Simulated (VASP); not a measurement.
# Ca2C (Fm-3m) in VASP: settings compared, part 3 of 3

VASP 6.6.1. Earlier steps stand in the parts before.

## Step 4: Relaxation of cell and atoms, PBE

This run uses another cell than the first one, of 15.57 Å³/atom.

Input file INCAR:

```
SYSTEM = Ca2C
  PREC = Accurate
  ENCUT = 600
  EDIFF = 1E-6
  ISMEAR = -1
  SIGMA = 0.02
  LREAL = .False.
  LASPH = .True.
  NELM = 80
  ALGO = Normal
  ISIF = 3
  LWAVE = .False.
  LCHARG = .False.
  GGA = PE
  IBRION = 2
  NSW = 80
  EDIFFG = -0.005
```

Input file KPOINTS:

```
Automatic mesh
0
Gamma
  8 8 8
  0 0 0
```

Input file POSCAR:

```
Ca2C
1.0
    0.0000000000      2.8587152169      2.8587152169
    2.8587152169      0.0000000000      2.8587152169
    2.8587152169      2.8587152169      0.0000000000
C Ca
1 2
Direct
    0.0000000000      0.0000000000      0.0000000000
    0.2500000000      0.2500000000      0.2500000000
    0.7500000000      0.7500000000      0.7500000000
```

Potentials or basis: VASP PAW PBE potentials, release 64 (C, Ca_sv).

Run with:

```sh
cat potpaw_PBE.64/C/POTCAR potpaw_PBE.64/Ca_sv/POTCAR > POTCAR
mpirun -np 1 vasp_std > vasp.out
```

OUTCAR:

```text
SYSTEM = Ca2C
   PREC = Accurate
   ENCUT = 600
   EDIFF = 1E-6
   ISMEAR = -1
   LREAL = .False.
   LASPH = .True.
   NELM = 80
   ISIF = 3
   GGA = PE
   IBRION = 2
   NSW = 80
   EDIFFG = -0.005

 ion  position               nearest neighbor table
   1  0.000  0.000  0.000-   3 2.48   3 2.48   3 2.48   2 2.48   3 2.48   2 2.48   2 2.48   2 2.48

   2  0.250  0.250  0.250-   1 2.48   1 2.48   1 2.48   1 2.48   3 2.86   3 2.86   3 2.86   3 2.86
                             3 2.86   3 2.86
   3  0.750  0.750  0.750-   1 2.48   1 2.48   1 2.48   1 2.48   2 2.86   2 2.86   2 2.86   2 2.86
                             2 2.86   2 2.86

  LATTYP: Found a face centered cubic cell.
 ALAT       =     5.7174304338

  Lattice vectors:

 A1 = (   0.0000000000,   2.8587152169,   2.8587152169)
 A2 = (   2.8587152169,   0.0000000000,   2.8587152169)
 A3 = (   2.8587152169,   2.8587152169,   0.0000000000)

Analysis of symmetry for initial positions (statically):
[... 180 lines left out ...]
 cond. band min:       5.0787667046   @ k =   0.5000   0.5000   0.0000
 fundamental gap:      0.0953676234
 Fermi energy:         5.0518877922

 k-point     1 :       0.0000    0.0000    0.0000
  band No.  band energies     occupation
      1     -34.9151      2.00000
      2     -34.3491      2.00000
      3     -16.1848      2.00000
      4     -16.1848      2.00000
      5     -16.1848      2.00000
      6     -15.3082      2.00000
[... 594 lines left out ...]
--------------------------------------- Ionic step        5  -------------------------------------------

 number of electron      23.9999995 magnetization

 Free energy of the ion-electron system (eV)
  ---------------------------------------------------
  ext. energy  EPLUGINS =         0.00000000
  ---------------------------------------------------
  free energy    TOTEN  =       -12.06007123 eV

  energy without entropy =      -12.06005227  energy(sigma->0) =      -12.06006175

 E-fermi :   3.2759     XC(G=0):  -9.4211

 val. band max:        3.1557777170   @ k =   0.5000   0.5000   0.0000
 cond. band min:       3.3784645686   @ k =   0.5000   0.5000   0.0000
 fundamental gap:      0.2226868516
 Fermi energy:         3.2759408088

 k-point     1 :       0.0000    0.0000    0.0000
  band No.  band energies     occupation
      1     -37.1761      2.00000
      2     -36.9759      2.00000
      3     -18.3359      2.00000
      4     -18.3359      2.00000
      5     -18.3359      2.00000
      6     -17.9197      2.00000
[... 477 lines left out ...]
  FREE ENERGIE OF THE ION-ELECTRON SYSTEM (eV)
  ---------------------------------------------------
  free  energy   TOTEN  =       -12.0600712304 eV

  energy  without entropy=      -12.0600522664  energy(sigma->0) =      -12.06006175

 reached required accuracy - stopping structural energy minimisation
```

Wall time 95 s (1 thread of Intel Xeon Platinum 8488C (Sapphire Rapids), shared host); peak memory 0.19 GiB.

Results:

| Property | Result |
| --- | --- |
| Free energy | -12.0601 eV |
| Relaxed volume | 20.76 Å³/atom |
| Relaxed cell | a = 4.449 Å, b = 4.449 Å, c = 4.449 Å, α = 60.00°, β = 60.00°, γ = 60.00° |
| Space group after relaxing (to 0.1 Å) | Fm-3m (No. 225) |
| Energy gained by relaxing | 336.7 meV/atom |
| Ionic steps | 5 |
| Pressure after relaxing | 0.0 GPa |
| Band gap on the k mesh | 0.22 eV |

The path:
```tsv
step	energy change (eV)	largest force (eV/Å)	pressure (GPa)	volume (Å³)
1	0.0000	0.0000	25.41	46.72
2	-0.9843	0.0000	-2.46	65.49
3	-1.0100	0.0000	0.12	62.14
4	-1.0099	0.0000	-0.17	62.48
5	-1.0100	0.0000	-0.02	62.28
```

Final structure:
```
C Ca
1.0
     0.00000    3.14619    3.14619
     3.14619    0.00000    3.14619
     3.14619    3.14619    0.00000
C Ca
1 2
Direct
  0.00000 0.00000 0.00000
  0.25000 0.25000 0.25000
  0.75000 0.75000 0.75000
```

Caveat: the volume moved by over 15 % at a fixed basis, so the end points are rough; the structure was generated, so it needn't be the stable form of Ca2C; semilocal functionals underestimate gaps, and a narrow one can read as zero.

## Step 5: Relaxation of cell and atoms, r2SCAN

Input file POSCAR:

```
Ca2C
1.0
    0.0000000000      3.1417802677      3.1417802677
    3.1417802677      0.0000000000      3.1417802677
    3.1417802677      3.1417802677      0.0000000000
C Ca
1 2
Direct
    0.0000000000      0.0000000000      0.0000000000
    0.2500000000      0.2500000000      0.2500000000
    0.7500000000      0.7500000000      0.7500000000
```

Input file INCAR.step1:

```
SYSTEM = Ca2C
  PREC = Accurate
  ENCUT = 600
  ISMEAR = -1
  SIGMA = 0.02
  LREAL = .False.
  LASPH = .True.
  NELM = 80
  GGA = PE
  ALGO = Normal
  EDIFF = 1E-4
  LWAVE = .True.
  LCHARG = .False.
```

Input file INCAR.step2:

```
SYSTEM = Ca2C
  PREC = Accurate
  ENCUT = 600
  EDIFF = 1E-6
  ISMEAR = -1
  SIGMA = 0.02
  LREAL = .False.
  LASPH = .True.
  NELM = 80
  ALGO = Normal
  ISIF = 3
  LWAVE = .False.
  LCHARG = .False.
  METAGGA = R2SCAN
  LMIXTAU = .True.
  IBRION = 2
  NSW = 80
  EDIFFG = -0.005
  ISTART = 1
```

Input file KPOINTS:

```
regular mesh
0
Gamma
  6 6 6
  0 0 0
```

Run with:

```sh
cat potpaw_PBE.64/C/POTCAR potpaw_PBE.64/Ca_sv/POTCAR > POTCAR
cp INCAR.step1 INCAR
mpirun -np 1 vasp_std > vasp.out
cp INCAR.step2 INCAR
mpirun -np 1 vasp_std > vasp.out
```

Wall time 2.3 min (1 thread of Intel Xeon Platinum 8259CL at 2.50GHz (Skylake/Cascade Lake), shared host); peak memory 0.23 GiB.

Results (log left out):

```
Free energy                           : -23.3059 eV
Relaxed volume                        : 20.54 Å³/atom
Relaxed cell                          : a = 4.433 Å, b = 4.433 Å, c = 4.433 Å, α = 60.00°, β = 60.00°, γ = 60.00°
Space group after relaxing (to 0.1 Å) : Fm-3m (No. 225)
Energy gained by relaxing             : 0.1 meV/atom
Ionic steps                           : 2
Pressure after relaxing               : 0.0 GPa
Band gap on the k mesh                : 0.41 eV
```

Step by step:
```
step  energy change (eV)  largest force (eV/Å)  pressure (GPa)  volume (Å³)
   1              0.0000                0.0000           -0.36        62.02
   2             -0.0004                0.0000            0.02        61.61
```

Final structure:
```yaml
crystal:
  lattice:
    - [0.00000, 3.13479, 3.13479]
    - [3.13479, 0.00000, 3.13479]
    - [3.13479, 3.13479, 0.00000]
  atoms:
    - { symbol: C, position: [0.00000, 0.00000, 0.00000] }
    - { symbol: Ca, position: [0.25000, 0.25000, 0.25000] }
    - { symbol: Ca, position: [0.75000, 0.75000, 0.75000] }
```

Levels at points of the mesh, in eV from the valence-band top:
```
           k point  band 8  band 9  band 10  band 11  band 12  band 13  band 14  band 15  band 16
(0.00, 0.00, 0.00)  -21.85   -8.92    -1.08    -1.08    -1.08     1.09     2.21     2.21     6.29
(0.50, 0.00, 0.00)  -22.07   -8.33    -1.93    -0.41    -0.41     3.05     3.34     3.34     4.67
(0.50, 0.50, 0.00)  -21.74   -8.20    -1.97     0.00     0.00     0.41     2.93     3.12     5.18
```

Caveat: the structure was generated, so it needn't be the stable form of Ca2C; semilocal functionals underestimate gaps, and a narrow one can read as zero; the PAW data sets were made with another functional, which shifts forces and pressure a little. A k mesh can miss the band edges.

## Step 6: Single point, HSE06

This run uses another cell than the first one, of 20.54 Å³/atom.

Input file POSCAR:

```
Ca2C
1.0
    0.0000000000      3.1348032704      3.1348032704
    3.1348032704      0.0000000000      3.1348032704
    3.1348032704      3.1348032704      0.0000000000
C Ca
1 2
Direct
    0.0000000000      0.0000000000      0.0000000000
    0.2500000000      0.2500000000      0.2500000000
    0.7500000000      0.7500000000      0.7500000000
```

Input file INCAR.step1:

```
SYSTEM = Ca2C
PREC     = Accurate       ! precision mode
ENCUT    = 520            ! plane-wave cutoff, eV
EDIFF    = 1E-5           ! SCF threshold, eV
ISMEAR   = -1             ! smearing method
SIGMA    = 0.02           ! smearing width, eV
LREAL    = .False.        ! projectors in reciprocal space
LASPH    = .True.         ! aspherical terms in the spheres
NELM     = 60             ! most SCF steps
ALGO     = Normal         ! electronic algorithm
ISIF     = 2              ! what is computed and relaxed
LWAVE    = .True.         ! write WAVECAR
NBANDS   = 19             ! bands
GGA      = PE             ! functional
```

Input file INCAR.step2:

```
SYSTEM = Ca2C
PREC     = Accurate       ! precision mode
ENCUT    = 520            ! plane-wave cutoff, eV
EDIFF    = 1E-7           ! SCF threshold, eV
ISMEAR   = -1             ! smearing method
SIGMA    = 0.02           ! smearing width, eV
LREAL    = .False.        ! projectors in reciprocal space
LASPH    = .True.         ! aspherical terms in the spheres
NELM     = 60             ! most SCF steps
ALGO     = Normal         ! electronic algorithm
ISIF     = 2              ! what is computed and relaxed
LWAVE    = .False.        ! write WAVECAR
LCHARG   = .True.         ! write CHGCAR
GGA      = PE             ! functional
LHFCALC  = .True.         ! exact exchange
HFSCREEN = 0.2079         ! screening, 1/A
PRECFOCK = Normal       
LELF     = .True.         ! ELF
LVHAR    = .True.       
NBANDS   = 19             ! bands
ISTART   = 1
```

Input file KPOINTS:

```
regular mesh
0
Gamma
  4 4 4
  0 0 0
```

Potentials or basis: VASP PAW PBE potentials, release 64 (C, Ca_sv).

Run with:

```sh
cat potpaw_PBE.64/C/POTCAR potpaw_PBE.64/Ca_sv/POTCAR > POTCAR
cp INCAR.step1 INCAR
mpirun -np 1 vasp_std > vasp.out
cp INCAR.step2 INCAR
mpirun -np 1 vasp_std > vasp.out
```

Run time: 32 min. Hardware: 1 thread of Intel Xeon Platinum 8259CL at 2.50GHz (Skylake/Cascade Lake), shared host; peak memory 0.32 GiB.

It converged, with:

* Free energy: -13.0807 eV
* Pressure: 0.2 GPa
* Band gap on the k mesh: 0.82 eV

Levels at points of the mesh, in eV from the valence-band top:
| k point | band 9 | band 10 | band 11 | band 12 | band 13 | band 14 | band 15 | band 16 |
| --- | --- | --- | --- | --- | --- | --- | --- | --- |
| (0.00, 0.00, 0.00) | -9.47 | -1.05 | -1.05 | -1.05 | 1.38 | 3.02 | 3.02 | 7.15 |
| (0.50, 0.00, 0.00) | -8.77 | -2.17 | -0.38 | -0.38 | 3.73 | 4.06 | 4.06 | 4.98 |
| (0.50, 0.50, 0.00) | -8.61 | -2.17 | 0.00 | 0.00 | 0.82 | 3.56 | 4.02 | 6.04 |

Caveat: the k points lie up to 0.43 Å⁻¹ apart; the structure was generated, so it needn't be the stable form of Ca2C; the PAW data sets were made with another functional, which shifts forces and pressure a little.

## Step 7: The runs side by side

| task | level | potentials or basis | cell | k mesh | cutoff (eV) | grid for exact exchange (PRECFOCK) | share of exact exchange | screening parameter | gap on the mesh (eV) | pressure (GPa) | relaxed volume (Å³/atom) |
| --- | --- | --- | --- | --- | --- | --- | --- | --- | --- | --- | --- |
| relaxation of cell and atoms | PBEsol | VASP PAW PBE potentials, release 64 (C, Ca_sv) | relaxed from a = 4.443 Å, angles 60.0°, 3 atoms | 6 × 6 × 6 | 600 | - | - | - | 0.16 | 0.0 | 19.98 |
| relaxation of cell and atoms | LDA | VASP PAW LDA potentials, release 64 (C, Ca_sv) | relaxed from a = 4.443 Å, angles 60.0°, 3 atoms | 6 × 6 × 6 | 600 | - | - | - | 0.12 | 0.0 | 19.16 |
| relaxation of cell and atoms | PBE | VASP PAW PBE potentials, release 64 (C, Ca_sv) | relaxed from a = 4.043 Å, angles 60.0°, 3 atoms | 8 × 8 × 8 | 600 | - | - | - | 0.22 | 0.0 | 20.76 |
| relaxation of cell and atoms | r2SCAN | VASP PAW PBE potentials, release 64 (C, Ca_sv) | relaxed from a = 4.443 Å, angles 60.0°, 3 atoms | 6 × 6 × 6 | 600 | - | - | - | 0.41 | 0.0 | 20.54 |
| single point | HSE06 | VASP PAW PBE potentials, release 64 (C, Ca_sv) | a = 4.433 Å, angles 60.0°, 3 atoms | 4 × 4 × 4 | 520 | Normal | 0.25 | 0.2079 1/Å | 0.82 | 0.2 | - |

Alike in all rows: no spin polarisation; smearing fermi-dirac 0.02 eV.

Caveats: some runs use coarse meshes; the structure was generated, so it needn't be the stable form of Ca2C; semilocal functionals underestimate gaps, and a narrow one can read as zero (at least some runs); the PAW data sets were made with another functional, which shifts forces and pressure a little (at least some runs); the volume moved by over 15 % at a fixed basis, so the end points are rough (at least some runs).

Absolute energies hang on the potentials; compare differences alone.
